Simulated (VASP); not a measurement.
# BaTiO3 (Pm-3m) in VASP: single point with PBEsol

Aim: the single point of BaTiO3 with PBEsol.

All numbers are computed with VASP 6.6.1; they aren't measurements. Logs are shortened: lines on timing, memory, paths and dates and some standing lists are left out, and cuts for length are marked.

### Step 1. The cell of the first run

The structure is cubic, space group Pm-3m (No. 221). The conventional cell has a = 3.970 Å, b = 3.970 Å, c = 3.970 Å, α = 90.00°, β = 90.00°, γ = 90.00°. Ba (site symmetry m-3m) has 12 O at 2.81 Å and 8 Ti at 3.44 Å within 3.7 Å. Within 2.6 Å of Ti (site symmetry m-3m) lie 6 O at 1.98 Å. Within 2.6 Å of O (site symmetry 4/mmm) lie 2 Ti at 1.98 Å.

### Step 2. Single point, PBEsol

INCAR reads:

```
PREC = Accurate
ENCUT = 600
EDIFF = 1E-6
ISMEAR = 0
SIGMA = 0.02
LREAL = False
LASPH = True
NELM = 120
ALGO = Normal
ISIF = 2
LWAVE = False
LCHARG = True
GGA = PS
LELF = True
LVHAR = True
NBANDS = 28
GGA_COMPAT = False
```

KPOINTS reads:

```
regular mesh
0
Gamma
  10 10 10
```

POSCAR reads:

```
BaTiO3
1.0
    3.9698750114      0.0000000000      0.0000000000
    0.0000000000      3.9698750114      0.0000000000
    0.0000000000      0.0000000000      3.9698738971
Ba Ti O
1 1 3
Direct
    0.0000000000      0.0000000000      0.0000000000
    0.5000000000      0.5000000000      0.5000000000
    0.5000000000      0.5000000000      0.0000000000
    0.0000000000      0.5000000000      0.5000000000
    0.5000000000      0.0000000000      0.5000000000
```

Potentials or basis: VASP PAW PBE potentials, release 64 (Ba_sv, Ti_sv, O).

Launch:

```
cat potpaw_PBE.64/Ba_sv/POTCAR potpaw_PBE.64/Ti_sv/POTCAR potpaw_PBE.64/O/POTCAR > POTCAR
mpirun -np 1 vasp_std > vasp.out
```

OUTCAR:

```text
PREC = Accurate
   ENCUT = 600
   EDIFF = 1E-6
   ISMEAR = 0
   LREAL = False
   LASPH = True
   NELM = 120
   ISIF = 2
   GGA = PS

 ion  position               nearest neighbor table
   1  0.000  0.000  0.000-   4 2.81   5 2.81   4 2.81   5 2.81   4 2.81   4 2.81   5 2.81   5 2.81
                             3 2.81   3 2.81   3 2.81   3 2.81   2 3.44   2 3.44   2 3.44   2 3.44
   2  0.500  0.500  0.500-   3 1.98   3 1.98   5 1.98   4 1.98   5 1.98   4 1.98   1 3.44   1 3.44
                             1 3.44   1 3.44   1 3.44   1 3.44   1 3.44   1 3.44
   3  0.500  0.500  0.000-   2 1.98   2 1.98   1 2.81   1 2.81   1 2.81   1 2.81
   4  0.000  0.500  0.500-   2 1.98   2 1.98   1 2.81   1 2.81   1 2.81   1 2.81
   5  0.500  0.000  0.500-   2 1.98   2 1.98   1 2.81   1 2.81   1 2.81   1 2.81

  LATTYP: Found a simple cubic cell.
 ALAT       =     3.9698750114

  Lattice vectors:

 A1 = (   3.9698750114,   0.0000000000,   0.0000000000)
 A2 = (   0.0000000000,   3.9698750114,   0.0000000000)
 A3 = (   0.0000000000,   0.0000000000,   3.9698738971)

Analysis of symmetry for initial positions (statically):
=====================================================================
 Subroutine PRICEL returns:
 Original cell was already a primitive cell.

 Routine SETGRP: Setting up the symmetry group for a
 simple cubic supercell.

 Subroutine GETGRP returns: Found 48 space group operations
 (whereof 48 operations were pure point group operations)
 out of a pool of 48 trial point group operations.

The static configuration has the point symmetry O_h .

Analysis of symmetry for dynamics (positions and initial velocities):
=====================================================================
 Subroutine PRICEL returns:
 Original cell was already a primitive cell.

 Routine SETGRP: Setting up the symmetry group for a
 simple cubic supercell.

 Subroutine GETGRP returns: Found 48 space group operations
 (whereof 48 operations were pure point group operations)
 out of a pool of 48 trial point group operations.

The dynamic configuration has the point symmetry O_h .

 Subroutine INISYM returns: Found 48 space group operations
 (whereof 48 operations are pure point group operations),
 and found     1 'primitive' translations

----------------------------------------------------------------------------------------

                                     Primitive cell

  volume of cell :      62.5648

  direct lattice vectors                    reciprocal lattice vectors
     3.969875011  0.000000000  0.000000000     0.251897099  0.000000000  0.000000000
     0.000000000  3.969875011  0.000000000     0.000000000  0.251897099  0.000000000
     0.000000000  0.000000000  3.969873897     0.000000000  0.000000000  0.251897170

[... 96 lines left out ...]
   ISYM   =      2    0-nonsym 1-usesym 2-fastsym
   POTIM  = 0.5000    time-step for ionic-motion
   TEBEG  =    0.0;   TEEND  =   0.0 temperature during run
   PSTRESS=    0.0 pullay stress
   NELECT =      40.0000    total number of electrons
   NUPDOWN=      -1.0000    fix difference up-down
   EMIN   =  10.00;   EMAX   =-10.00  energy-range for DOS
   EFERMI =   0.00;   METHOD = LEGACY
   ISMEAR =     0;   SIGMA  =   0.02  broadening in eV -4-tet -1-fermi 0-gaus
   EFERMI_NEDOS =   21; number of points for ismear=-14 and -15
   IALGO  =     38    algorithm
   IMIX   =      4    mixing-type and parameters
     AMIX     =   0.40;   BMIX     =  1.00
     AMIX_MAG =   1.60;   BMIX_MAG =  1.00
  volume/ion in A,a.u.               =      12.51        84.44
  Fermi-wavevector in a.u.,A,eV,Ry     =   1.410321  2.665121 27.062068  1.989006
  Thomas-Fermi vector in A             =   2.532287
   LORBIT       =      0    0 simple, 1 ext, 2 COOP (PROOUT), +10 PAW based schemes
   GGA     = PS    functional components
   LHFCALC =     F    Hartree Fock is set to
   AEXX    =    0.0000 exact exchange contribution
   IVDW    =     0    specifies the selected vdW correction
   LEPSILON=     F    determine dielectric tensor
   LRPA    =     F    only Hartree local field effects (RPA)
 non-spin polarized calculation
 Gauss-broadening in eV      SIGMA  =   0.02
  energy-cutoff  :      600.00
  volume of cell :       62.56
 maximum number of plane-waves:      2176
 NGX is ok and might be reduce to    32

 number of electron      39.9999980 magnetization

 Free energy of the ion-electron system (eV)
  ---------------------------------------------------
  ext. energy  EPLUGINS =         0.00000000
  ---------------------------------------------------
  free energy    TOTEN  =       -41.98246486 eV

  energy without entropy =      -41.98246486  energy(sigma->0) =      -41.98246486

 E-fermi :   3.9880     XC(G=0): -11.6474

 val. band max:        3.8808614560   @ k =   0.5000   0.5000   0.5000
 cond. band min:       5.6270785671   @ k =   0.0000   0.0000   0.0000
 fundamental gap:      1.7462171111
 Fermi energy:         3.9880279590

 k-point     1 :       0.0000    0.0000    0.0000
  band No.  band energies     occupation
      1     -52.3844      2.00000
      2     -28.7231      2.00000
      3     -28.7231      2.00000
      4     -28.7231      2.00000
      5     -20.8236      2.00000
      6     -12.9896      2.00000
[... 733 lines left out ...]
     27      10.7502      0.00000
     28      12.4654      0.00000

 [... further k-points ...]

------------------------ aborting loop because EDIFF is reached ----------------------------------------

  FORCE on cell =-STRESS in cart. coord.  units (eV):
  Direction    XX          YY          ZZ          XY          YZ          ZX
  --------------------------------------------------------------------------------------
  -------------------------------------------------------------------------------------
  Total        0.7229502      0.7229502      0.7229498      0.0000000     -0.0000000      0.0000000
  in kB       18.5135015     18.5135015     18.5134911      0.0000000     -0.0000000      0.0000000
  external PRESSURE =      18.5134980 kB  Pullay stress =       0.0000000 kB

 VOLUME and BASIS-vectors are now :
 -----------------------------------------------------------------------------
  energy-cutoff  :      600.00
  volume of cell :       62.56
      direct lattice vectors                 reciprocal lattice vectors
     3.969875011  0.000000000  0.000000000     0.251897099  0.000000000  0.000000000
     0.000000000  3.969875011  0.000000000     0.000000000  0.251897099  0.000000000
     0.000000000  0.000000000  3.969873897     0.000000000  0.000000000  0.251897170

 POSITION                                       TOTAL-FORCE (eV/Angst)
 -----------------------------------------------------------------------------------
      0.00000      0.00000      0.00000         0.000000      0.000000      0.000000
      1.98494      1.98494      1.98494         0.000000      0.000000      0.000000
      1.98494      1.98494      0.00000         0.000000      0.000000      0.000000
      0.00000      1.98494      1.98494         0.000000      0.000000      0.000000
      1.98494      0.00000      1.98494         0.000000      0.000000      0.000000
 -----------------------------------------------------------------------------------
    total drift:                                0.000000     -0.000000     -0.000000

  FREE ENERGIE OF THE ION-ELECTRON SYSTEM (eV)
  ---------------------------------------------------
  free  energy   TOTEN  =       -41.9824648564 eV

  energy  without entropy=      -41.9824648564  energy(sigma->0) =      -41.98246486
```

OSZICAR:

```text
N       E                     dE             d eps       ncg     rms          rms(c)
DAV:   1     0.464005747979E+03    0.46401E+03   -0.22816E+04  3136   0.173E+03
DAV:   2    -0.129843744382E+01   -0.46530E+03   -0.44217E+03  3500   0.456E+02
DAV:   3    -0.496972808021E+02   -0.48399E+02   -0.47860E+02  4364   0.142E+02
DAV:   4    -0.521592085237E+02   -0.24619E+01   -0.24570E+01  4688   0.270E+01
DAV:   5    -0.522294362180E+02   -0.70228E-01   -0.70212E-01  4200   0.383E+00    0.231E+01
DAV:   6    -0.422005572155E+02    0.10029E+02   -0.52034E+01  4356   0.659E+01    0.975E+00
DAV:   7    -0.421218838708E+02    0.78673E-01   -0.83724E+00  4108   0.208E+01    0.680E+00
DAV:   8    -0.419824732932E+02    0.13941E+00   -0.96957E-01  3720   0.921E+00    0.250E+00
DAV:   9    -0.419992640309E+02   -0.16791E-01   -0.18854E-01  3920   0.273E+00    0.115E+00
DAV:  10    -0.419838754728E+02    0.15389E-01   -0.93758E-02  3852   0.280E+00    0.344E-01
DAV:  11    -0.419825635918E+02    0.13119E-02   -0.90614E-03  4656   0.650E-01    0.792E-02
DAV:  12    -0.419825845276E+02   -0.20936E-04   -0.19612E-03  4004   0.421E-01    0.110E-01
DAV:  13    -0.419824638685E+02    0.12066E-03   -0.37643E-04  4272   0.147E-01    0.148E-02
DAV:  14    -0.419824730993E+02   -0.92309E-05   -0.47921E-05  3588   0.629E-02    0.317E-02
DAV:  15    -0.419824654822E+02    0.76172E-05   -0.12410E-05  3536   0.382E-02    0.612E-03
DAV:  16    -0.419824648564E+02    0.62573E-06   -0.19731E-06  3128   0.109E-02
   1 F= -.41982465E+02 E0= -.41982465E+02  d E =-.116239E-16
```

stdout:

```text
POSCAR found type information on POSCAR BaTiO
 POSCAR found :  3 types and       5 ions
 scaLAPACK will be used
 -----------------------------------------------------------------------------
|                                                                             |
|                                                                             |
|     You enforced a specific xc type in the INCAR file but a different       |
|     I HOPE YOU KNOW WHAT YOU ARE DOING!                                     |
|                                                                             |
 -----------------------------------------------------------------------------

 LDA part: xc-table for (Slater+PW92), standard interpolation
 POSCAR, INCAR and KPOINTS ok, starting setup
 FFT: planning ... GRIDC
 FFT: planning ... GRID_SOFT
 FFT: planning ... GRID
 WAVECAR not read
 entering main loop
```

It took 1.7 min on 1 thread of Intel Xeon 8481C, shared host; peak memory 0.27 GiB.

Results:

| Quantity | Value |
| --- | --- |
| Free energy | -41.9825 eV |
| Pressure | 1.9 GPa |
| Band gap on the k mesh | 1.75 eV (least direct gap 1.87 eV) |

Caveat: the PAW data sets were made with another functional, which shifts forces and pressure a little; spin-orbit coupling is left out, which moves the levels of the heavy elements.
